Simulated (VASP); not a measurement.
# C41O in VASP: further runs, part 2 of 2

VASP 6.6.1.

**3. Single point, PBE+D3(BJ)**

File INCAR:

```
SYSTEM = C41O
ALGO = Normal ; DIPOL = 0.5 0.5 0.285
EDIFF = 1E-7 ; ENCUT = 520
GGA = PE ; IDIPOL = 3
ISIF = 2 ; ISMEAR = 0
IVDW = 12 ; LASPH = .TRUE.
LCHARG = .FALSE. ; LDIPOL = .TRUE.
LREAL = Auto ; LUSENCCL = .FALSE.
LWAVE = .FALSE. ; NBANDS = 112
NELM = 80 ; PREC = Accurate
SIGMA = 0.05
```

File KPOINTS:

```
k-points
0
G
  4 4 1
  0 0 0
```

File POSCAR:

```
C41O
1.0
    7.2946484380      0.0000000000      0.0000000000
   -3.3317658956      7.8620301879      0.0000000000
    0.0000000000      0.0000000000     23.5809581711
C O
41 1
Direct
    0.2500899670      0.1666966556      0.1696283913
    0.2500899670      0.6666966556      0.1696283913
    0.7500899670      0.1666966556      0.1696283913
    0.7500899670      0.6666966556      0.1696283913
    0.2499100331      0.3333033444      0.1696283913
    0.2499100331      0.8333033444      0.1696283913
    0.7499100330      0.3333033444      0.1696283913
    0.7499100331      0.8333033444      0.1696283913
    0.2500899670      0.4166966557      0.2218942371
    0.2500899670      0.9166966557      0.2218942371
    0.7500899670      0.4166966557      0.2218942371
    0.7500899670      0.9166966557      0.2218942371
    0.2499100331      0.0833033444      0.2218942371
    0.2499100331      0.5833033444      0.2218942371
    0.7499100331      0.0833033444      0.2218942371
    0.7499100331      0.5833033444      0.2218942371
    0.2500106166      0.1676584830      0.2741412246
    0.2500106166      0.6676584830      0.2741412246
    0.7500106166      0.1676584830      0.2741412246
    0.7500106166      0.6676584830      0.2741412246
    0.2499893834      0.3323415170      0.2741412246
    0.2499893834      0.8323415170      0.2741412246
    0.7499893834      0.3323415170      0.2741412246
    0.7499893834      0.8323415170      0.2741412246
    0.2500643137      0.4183240206      0.3266192408
    0.2500643137      0.9183240206      0.3266192408
    0.7500643137      0.4183240206      0.3266192408
    0.7500643137      0.9183240206      0.3266192408
    0.2499356863      0.0816759794      0.3266192408
    0.2499356863      0.5816759794      0.3266192408
    0.7499356863      0.0816759794      0.3266192408
    0.7499356863      0.5816759794      0.3266192408
    0.2498811848      0.1772167637      0.3744953071
    0.2498811848      0.6772167637      0.3744953071
    0.7498811848      0.1772167637      0.3744953071
    0.7498811848      0.6772167637      0.3744953071
    0.2501188152      0.3227832363      0.3744953071
    0.2501188152      0.8227832363      0.3744953071
    0.7501188152      0.3227832363      0.3744953071
    0.7501188152      0.8227832363      0.3744953071
    0.2498811848      0.5522167637      0.5504847630
    0.2498811848      0.5522167637      0.5017166005
```

Potentials or basis: VASP PAW PBE potentials, release 64 (C, O).

Command:

```
$ cat potpaw_PBE.64/C/POTCAR potpaw_PBE.64/O/POTCAR > POTCAR
$ mpirun -np 1 vasp_std > vasp.out
```

OUTCAR:

```text
SYSTEM = C41O
   EDIFF = 1E-7
   ENCUT = 520
   GGA = PE
   ISIF = 2
   ISMEAR = 0
   IVDW = 12
   LASPH = .TRUE.
   LREAL = Auto
   NELM = 80
   PREC = Accurate
 IVDW          = 12

 ion  position               nearest neighbor table
   1  0.250  0.167  0.170-  13 1.42   5 1.42
   2  0.250  0.667  0.170-  14 1.42   6 1.42
   3  0.750  0.167  0.170-  15 1.42   7 1.42
   4  0.750  0.667  0.170-  16 1.42   8 1.42
   5  0.250  0.333  0.170-   9 1.42   1 1.42
   6  0.250  0.833  0.170-  10 1.42   2 1.42
   7  0.750  0.333  0.170-  11 1.42   3 1.42
   8  0.750  0.833  0.170-  12 1.42   4 1.42
   9  0.250  0.417  0.222-   5 1.42  14 1.42  21 1.43
  10  0.250  0.917  0.222-   6 1.42  13 1.42  22 1.43
  11  0.750  0.417  0.222-   7 1.42  16 1.42  23 1.43
  12  0.750  0.917  0.222-   8 1.42  15 1.42  24 1.43
  13  0.250  0.083  0.222-   1 1.42  10 1.42  17 1.43
  14  0.250  0.583  0.222-   2 1.42   9 1.42  18 1.43
[... 16 lines left out ...]
  31  0.750  0.082  0.327-  35 1.39  28 1.40  19 1.44
  32  0.750  0.582  0.327-  36 1.39  27 1.40  20 1.44
  33  0.250  0.177  0.374-  37 1.24  29 1.39
  34  0.250  0.677  0.374-  38 1.24  30 1.39
  35  0.750  0.177  0.374-  39 1.24  31 1.39
  36  0.750  0.677  0.374-  40 1.24  32 1.39
  37  0.250  0.323  0.374-  33 1.24  25 1.39
  38  0.250  0.823  0.374-  34 1.24  26 1.39
  39  0.750  0.323  0.374-  35 1.24  27 1.39
  40  0.750  0.823  0.374-  36 1.24  28 1.39
  41  0.250  0.552  0.550-  42 1.15
  42  0.250  0.552  0.502-  41 1.15

  LATTYP: Found a simple monoclinic cell.
 ALAT       =     7.2946484380
 B/A-ratio  =     3.2326380595
 C/A-ratio  =     1.1705654015
 COS(beta)  =    -0.3901884672

  Lattice vectors:

 A1 = (   7.2946484380,   0.0000000000,   0.0000000000)
 A2 = (   0.0000000000,   0.0000000000, -23.5809581711)
 A3 = (  -3.3317658956,   7.8620301879,   0.0000000000)

Analysis of symmetry for initial positions (statically):
=====================================================================
 Subroutine PRICEL returns:
 Original cell was already a primitive cell.

 Routine SETGRP: Setting up the symmetry group for a
 simple monoclinic supercell.

 Subroutine GETGRP returns: Found  1 space group operations
 (whereof  1 operations were pure point group operations)
 out of a pool of  4 trial point group operations.

The static configuration has the point symmetry C_1 .

Analysis of symmetry for dynamics (positions and initial velocities):
=====================================================================
 Subroutine PRICEL returns:
 Original cell was already a primitive cell.

 Routine SETGRP: Setting up the symmetry group for a
 simple monoclinic supercell.

 Subroutine GETGRP returns: Found  1 space group operations
 (whereof  1 operations were pure point group operations)
 out of a pool of  4 trial point group operations.

The dynamic configuration has the point symmetry C_1 .

 Subroutine INISYM returns: Found  1 space group operations
 (whereof  1 operations are pure point group operations),
 and found     1 'primitive' translations

[... 140 lines left out ...]
  0.500000  0.500000  0.000000      1.000000
   k-points           NKPTS =     10   k-points in BZ     NKDIM =     10   number of bands    NBANDS=    112
   number of dos      NEDOS =    301   number of ions     NIONS =     42
   total plane-waves  NPLWV = 622080
   dimension x,y,z NGX =    54 NGY =   64 NGZ =  180
   dimension x,y,z NGXF=   108 NGYF=  128 NGZF=  360
   ions per type =              41   1
   NGX,Y,Z   is equivalent  to a cutoff of  12.31, 12.46, 12.69 a.u.
   NGXF,Y,Z  is equivalent  to a cutoff of  24.61, 24.92, 25.38 a.u.
 SYSTEM =  C41O
   PREC   = accura    normal or accurate (medium, high low for compatibility)
   ISTART =      0    job   : 0-new  1-cont  2-samecut
   ICHARG =      2    charge: 1-file 2-atom 10-const
   ISPIN  =      1    spin polarized calculation?
   LNONCOLLINEAR =      F non collinear calculations
   LSORBIT =      F    spin-orbit coupling
   LASPH  =      T    aspherical Exc in radial PAW
   ENCUT  =  520.0 eV  38.22 Ry    6.18 a.u.  13.56 15.88 43.84*2*pi/ulx,y,z
   NELM   =     80;   NELMIN=  2; NELMDL= -5     # of ELM steps
   EDIFF  = 0.1E-06   stopping-criterion for ELM
   LREAL  =      T    real-space projection
   EDIFFG = 0.1E-05   stopping-criterion for IOM
   NSW    =      0    number of steps for IOM
   IBRION =     -1    ionic relax: 0-MD 1-quasi-New 2-CG
   NFREE  =      0    steps in history (QN), initial steepest desc. (CG)
   ISIF   =      2    stress and relaxation
   ISYM   =      2    0-nonsym 1-usesym 2-fastsym
   POTIM  = 0.5000    time-step for ionic-motion
   TEBEG  =    0.0;   TEEND  =   0.0 temperature during run
   PSTRESS=    0.0 pullay stress
   NELECT =     170.0000    total number of electrons
   NUPDOWN=      -1.0000    fix difference up-down
   EMIN   =  10.00;   EMAX   =-10.00  energy-range for DOS
   EFERMI =   0.00;   METHOD = LEGACY
   ISMEAR =     0;   SIGMA  =   0.05  broadening in eV -4-tet -1-fermi 0-gaus
   EFERMI_NEDOS =   21; number of points for ismear=-14 and -15
   IALGO  =     38    algorithm
   IMIX   =      4    mixing-type and parameters
     AMIX     =   0.40;   BMIX     =  1.00
     AMIX_MAG =   1.60;   BMIX_MAG =  1.00
  volume/ion in A,a.u.               =      32.20       217.29
  Fermi-wavevector in a.u.,A,eV,Ry     =   0.820083  1.549732  9.150402  0.672536
  Thomas-Fermi vector in A             =   1.931002
   LORBIT       =      0    0 simple, 1 ext, 2 COOP (PROOUT), +10 PAW based schemes
   GGA     = PE    functional components
   LHFCALC =     F    Hartree Fock is set to
   AEXX    =    0.0000 exact exchange contribution
   IVDW    =    12    specifies the selected vdW correction
   LEPSILON=     F    determine dielectric tensor
   LRPA    =     F    only Hartree local field effects (RPA)
 non-spin polarized calculation
 Gauss-broadening in eV      SIGMA  =   0.05
  energy-cutoff  :      520.00
  volume of cell :     1352.39
 maximum number of plane-waves:     36453
   NGX = 27   NGY = 31   NGZ = 87

 dipolmoment           0.000000      0.000000      0.121947 electrons x Angstroem

 number of electron     169.9999997 magnetization

 dipolmoment           0.000000      0.000000     -0.288471 electrons x Angstroem

 Free energy of the ion-electron system (eV)
  ---------------------------------------------------
  ext. energy  EPLUGINS =         0.00000000
  ---------------------------------------------------
  free energy    TOTEN  =      -344.85066800 eV

  energy without entropy =     -344.83458090  energy(sigma->0) =     -344.84262445

 E-fermi :  -3.2487     XC(G=0):  -3.7234

 val. band max:       -3.2519546831   @ k =   0.5000   0.2500   0.0000
 cond. band min:      -3.2423100864   @ k =  -0.2500   0.2500   0.0000
 fundamental gap:      0.0096445967
 Fermi energy:        -3.2486915269

 k-point     1 :       0.0000    0.0000    0.0000
  band No.  band energies     occupation
      1     -26.9516      2.00000
      2     -22.0149      2.00000
      3     -21.7351      2.00000
      4     -20.6418      2.00000
      5     -20.5170      2.00000
      6     -20.3807      2.00000
[... 989 lines left out ...]
     96      -0.3266      0.00000
     97      -0.3261      0.00000
 [bands above 97 left out]

------------------------ aborting loop because EDIFF is reached ----------------------------------------

 vacuum level on the upper side and lower side of the slab       (xc-potential included)        -0.451         0.440

 Edisp (eV)   -4.74787

 E8    (eV) :    -1.4120

  FORCE on cell =-STRESS in cart. coord.  units (eV):
  Direction    XX          YY          ZZ          XY          YZ          ZX
  --------------------------------------------------------------------------------------
  -------------------------------------------------------------------------------------
  Total      -0.00689    -5.61046   -10.76152     2.34774    -0.04821     0.01830
  in kB      -0.00816    -6.64674   -12.74922     2.78138    -0.05711     0.02168
  external pressure =       -6.47 kB  Pullay stress =        0.00 kB

 VOLUME and BASIS-vectors are now :
 -----------------------------------------------------------------------------
  energy-cutoff  :      520.00
  volume of cell :     1352.39
      direct lattice vectors                 reciprocal lattice vectors
     7.294648438  0.000000000  0.000000000     0.137086798  0.058094552 -0.000000000
    -3.331765896  7.862030188  0.000000000     0.000000000  0.127193610  0.000000000
     0.000000000  0.000000000 23.580958171     0.000000000 -0.000000000  0.042407098

 POSITION                                       TOTAL-FORCE (eV/Angst)
 -----------------------------------------------------------------------------------
      1.26892      1.31057      4.00000        -2.575715      6.076670      1.102433
     -0.39696      5.24159      4.00000        -2.577205      6.079949      1.102555
      4.91625      1.31057      4.00000        -2.576594      6.078655      1.103327
      3.25037      5.24159      4.00000        -2.576478      6.078692      1.103154
      0.71252      2.62044      4.00000         2.575889     -6.077044      1.102809
     -0.95337      6.55146      4.00000         2.577166     -6.079727      1.102190
[... 34 lines left out ...]
     -0.01706      4.34154     12.98096        -0.004056      0.003194     -0.729157
     -0.01706      4.34154     11.83096         0.012292     -0.023977      0.751500
 -----------------------------------------------------------------------------------
    total drift:                               -0.000975      0.000978     -0.078463

  FREE ENERGIE OF THE ION-ELECTRON SYSTEM (eV)
  ---------------------------------------------------
  free  energy   TOTEN  =      -349.5985429252 eV

  energy  without entropy=     -349.5824558241  energy(sigma->0) =     -349.59049937

 vacuum level on the upper side and lower side of the slab         2.342         3.256
```

Run time: 5.9 min. Hardware: 1 × NVIDIA H100 80GB with 1 thread of AMD EPYC 7R13 (Zen 3), shared host; peak memory 2.4 GiB.

What came out:

```
Free energy                : -349.5985 eV
Largest force              : 6.695 eV/Å
Band gap on the k mesh     : 0.01 eV (least direct gap 0.03 eV)
Dispersion energy per atom : -0.113 eV
```

Forces in eV/Å, atoms in the order of the input:
```
C   -2.576  6.077  1.102
C   -2.577  6.080  1.103
C   -2.577  6.079  1.103
C   -2.576  6.079  1.103
C    2.576 -6.077  1.103
C    2.577 -6.080  1.102
C    2.577 -6.079  1.103
C    2.576 -6.079  1.103
C   -0.162  0.381 -1.156
C   -0.160  0.378 -1.157
C   -0.162  0.381 -1.157
C   -0.162  0.381 -1.157
C    0.162 -0.381 -1.157
C    0.162 -0.382 -1.155
C    0.162 -0.381 -1.157
C    0.162 -0.381 -1.156
C    0.003 -0.005  0.017
C    0.000 -0.001  0.013
C    0.002 -0.005  0.016
C    0.002 -0.005  0.016
C   -0.001  0.001  0.015
C   -0.006  0.013  0.012
C   -0.002  0.005  0.016
C   -0.002  0.005  0.016
C   -0.001  0.029  0.004
C    0.011 -0.002 -0.013
C    0.002  0.023 -0.010
C    0.001  0.023 -0.010
C   -0.003 -0.019 -0.010
C    0.003 -0.032  0.026
C   -0.001 -0.023 -0.010
C   -0.001 -0.023 -0.010
C    0.026 -0.058  0.060
C    0.004 -0.007 -0.046
C    0.035 -0.077  0.050
C    0.034 -0.079  0.051
C   -0.020  0.044  0.022
C   -0.027  0.060  0.080
C   -0.034  0.079  0.051
C   -0.036  0.077  0.050
C   -0.004  0.003 -0.729
O    0.012 -0.024  0.751
```

Levels at points of the mesh, in eV from the valence-band top:
```tsv
k point	band 82	band 83	band 84	band 85	band 86	band 87	band 88	band 89
(0.00, 0.00, 0.00)	-0.87	-0.80	-0.20	-0.02	0.04	0.58	0.64	0.74
(0.50, 0.00, 0.00)	-0.91	-0.91	-0.14	-0.13	0.24	0.24	0.83	0.86
(0.00, 0.50, 0.00)	-1.03	-1.03	-1.02	-1.02	0.58	0.58	0.60	0.61
(0.50, 0.50, 0.00)	-1.11	-1.11	-0.76	-0.76	0.48	0.48	0.70	0.70
```

**4. Single point, PBE+D3(BJ)**

File INCAR:

```
SYSTEM = C41O
PREC     = Accurate       ! precision mode
ENCUT    = 520            ! plane-wave cutoff, eV
EDIFF    = 1E-6           ! SCF threshold, eV
ISMEAR   = 0              ! smearing method
SIGMA    = 0.05           ! smearing width, eV
LREAL    = Auto         
LASPH    = .True.         ! aspherical terms in the spheres
NELM     = 60             ! most SCF steps
ALGO     = Normal         ! electronic algorithm
ISIF     = 2              ! what is computed and relaxed
LWAVE    = .False.        ! write WAVECAR
LCHARG   = .False.        ! write CHGCAR
LDIPOL   = .True.       
IDIPOL   = 3            
DIPOL    = 0.5 0.5 0.285
GGA      = PE             ! functional
IVDW     = 12             ! dispersion correction
NBANDS   = 112            ! bands
LUSENCCL = .False.
```

File KPOINTS:

```
Automatic mesh
0
Gamma
  4 4 1
  0 0 0
```

Changes to POSCAR since step 3:

```diff
@@ -48,3 +48,3 @@
     0.7501188152      0.8227832363      0.3744953071
-    0.2498811848      0.5522167637      0.5504847630
-    0.2498811848      0.5522167637      0.5017166005
+    0.3748811848      0.4272167637      0.5504847630
+    0.3748811848      0.4272167637      0.5017166005
```

Command:

```
$ cat potpaw_PBE.64/C/POTCAR potpaw_PBE.64/O/POTCAR > POTCAR
$ mpirun -np 1 vasp_std > vasp.out
```

Run time: 5.3 min. Hardware: 1 × NVIDIA H100 80GB with 1 thread of AMD EPYC 7R13 (Zen 3), shared host; peak memory 2.4 GiB.

The run converged. Its results:

```
Free energy                : -349.5940 eV
Largest force              : 6.695 eV/Å
Band gap on the k mesh     : 0.01 eV (least direct gap 0.03 eV)
Dispersion energy per atom : -0.113 eV
```

Forces on the atoms (eV/Å):
```
C   -2.580  6.079  1.102
C   -2.573  6.077  1.103
C   -2.575  6.077  1.103
C   -2.576  6.077  1.103
C    2.580 -6.079  1.103
C    2.573 -6.077  1.103
C    2.576 -6.077  1.103
C    2.576 -6.077  1.103
C   -0.162  0.380 -1.155
C   -0.160  0.381 -1.157
C   -0.161  0.381 -1.156
C   -0.162  0.380 -1.157
C    0.163 -0.376 -1.156
C    0.161 -0.381 -1.157
C    0.161 -0.381 -1.157
C    0.162 -0.380 -1.156
C    0.007 -0.012  0.010
C    0.002 -0.002  0.016
C    0.003 -0.005  0.017
C    0.002 -0.005  0.016
C    0.001  0.002  0.012
C   -0.001  0.003  0.017
C   -0.002  0.004  0.017
C   -0.002  0.005  0.016
C    0.005  0.026  0.022
C    0.000  0.022 -0.009
C    0.001  0.022 -0.008
C    0.003  0.020 -0.010
C   -0.018  0.003 -0.011
C   -0.001 -0.024 -0.007
C   -0.001 -0.021 -0.010
C   -0.003 -0.022 -0.006
C    0.033 -0.069  0.064
C    0.028 -0.067  0.043
C    0.034 -0.078  0.050
C    0.034 -0.076  0.048
C   -0.033  0.012 -0.043
C   -0.028  0.069  0.050
C   -0.035  0.079  0.050
C   -0.035  0.075  0.052
C   -0.009 -0.007 -0.734
O    0.014  0.041  0.766
```

Levels at points of the mesh, in eV from the valence-band top:
```csv
k point,band 82,band 83,band 84,band 85,band 86,band 87,band 88,band 89
"(0.00, 0.00, 0.00)",-0.87,-0.80,-0.20,-0.02,0.04,0.58,0.64,0.74
"(0.50, 0.00, 0.00)",-0.91,-0.91,-0.14,-0.13,0.24,0.25,0.83,0.85
"(0.00, 0.50, 0.00)",-1.03,-1.03,-1.02,-1.02,0.58,0.58,0.60,0.61
"(0.50, 0.50, 0.00)",-1.11,-1.11,-0.76,-0.76,0.48,0.48,0.70,0.70
```

**5. Single point, PBE+D3(BJ)**

File INCAR:

```
ALGO     = Normal         # electronic algorithm
DIPOL    = 0.5 0.5 0.285
EDIFF    = 1E-6           # SCF threshold, eV
ENCUT    = 520            # plane-wave cutoff, eV
GGA      = PE             # functional
IDIPOL   = 3            
ISIF     = 2              # what is computed and relaxed
ISMEAR   = 0              # smearing method
IVDW     = 12             # dispersion correction
LASPH    = True           # aspherical terms in the spheres
LCHARG   = True           # write CHGCAR
LDIPOL   = True         
LELF     = True           # ELF
LREAL    = Auto         
LUSENCCL = False        
LVACPOTAV= True         
LVHAR    = True         
LWAVE    = False          # write WAVECAR
NBANDS   = 112            # bands
NELM     = 80             # most SCF steps
PREC     = Accurate       # precision mode
SIGMA    = 0.05           # smearing width, eV
```

File KPOINTS:

```
k-points
0
Gamma
  4 4 1
```

Changes to POSCAR since step 4:

```diff
@@ -48,3 +48,3 @@
     0.7501188152      0.8227832363      0.3744953071
-    0.3748811848      0.4272167637      0.5504847630
-    0.3748811848      0.4272167637      0.5017166005
+    0.4998811848      0.3022167637      0.5504847630
+    0.4998811848      0.3022167637      0.5017166005
```

Command:

```
$ cat potpaw_PBE.64/C/POTCAR potpaw_PBE.64/O/POTCAR > POTCAR
$ mpirun -np 1 vasp_std > vasp.out
```

It took 6.6 min on 1 × NVIDIA H100 80GB with 1 thread of AMD EPYC 7R13 (Zen 3), shared host; peak memory 2.4 GiB.

The run converged. Its results:

| Property | Result |
| --- | --- |
| Free energy | -349.5998 eV |
| Largest force | 6.693 eV/Å |
| Band gap on the k mesh | 0.01 eV (least direct gap 0.03 eV) |
| Dispersion energy per atom | -0.113 eV |

Forces on the atoms (eV/Å):
```
C   -2.576  6.078  1.103
C   -2.576  6.075  1.103
C   -2.574  6.078  1.103
C   -2.577  6.075  1.103
C    2.575 -6.078  1.103
C    2.576 -6.075  1.104
C    2.574 -6.078  1.103
C    2.576 -6.074  1.103
C   -0.160  0.379 -1.156
C   -0.161  0.380 -1.158
C   -0.161  0.380 -1.156
C   -0.162  0.380 -1.157
C    0.161 -0.379 -1.156
C    0.161 -0.380 -1.158
C    0.159 -0.379 -1.156
C    0.161 -0.380 -1.157
C    0.003 -0.004  0.013
C    0.002 -0.004  0.017
C    0.003 -0.007  0.014
C    0.002 -0.004  0.017
C   -0.001  0.006  0.012
C   -0.002  0.004  0.017
C   -0.003  0.003  0.015
C   -0.002  0.004  0.017
C    0.005  0.008 -0.002
C    0.001  0.020 -0.010
C   -0.001  0.018  0.005
C    0.003  0.020 -0.010
C   -0.005 -0.012  0.002
C   -0.003 -0.020 -0.010
C   -0.004 -0.008 -0.008
C   -0.002 -0.021 -0.007
C    0.018 -0.071  0.026
C    0.035 -0.078  0.048
C    0.030 -0.074  0.056
C    0.034 -0.076  0.046
C   -0.038  0.068  0.037
C   -0.035  0.079  0.047
C   -0.017  0.065  0.023
C   -0.035  0.075  0.049
C    0.005 -0.007 -0.735
O    0.012  0.011  0.751
```

Levels at points of the mesh, in eV from the valence-band top:
```tsv
k point	band 81	band 82	band 83	band 84	band 85	band 86	band 87	band 88	band 89	band 90
(0.00, 0.00, 0.00)	-0.93	-0.87	-0.80	-0.20	-0.02	0.04	0.58	0.64	0.74	0.95
(0.50, 0.00, 0.00)	-1.25	-0.91	-0.91	-0.14	-0.14	0.24	0.25	0.83	0.84	1.07
(0.00, 0.50, 0.00)	-1.32	-1.03	-1.03	-1.02	-1.02	0.58	0.58	0.61	0.61	1.46
(0.50, 0.50, 0.00)	-1.21	-1.11	-1.11	-0.76	-0.76	0.48	0.48	0.70	0.70	1.37
```

**6. The runs side by side**

```csv
cell,gap on the mesh (eV),largest force (eV/Å)
"as given, atomic positions A",0.01,6.70
"as given, atomic positions B",0.01,6.70
"as given, atomic positions C",0.01,6.70
"as given, atomic positions D",0.01,6.69
```

Alike in all rows: task single point; level PBE+D3(BJ); potentials or basis VASP PAW PBE potentials, release 64 (C, O); no spin polarisation; k mesh 4 × 4 × 1; cutoff (eV) 520; smearing gaussian 0.05 eV.

Total energies depend on the potentials used, so only differences within one code and one set of settings carry meaning.
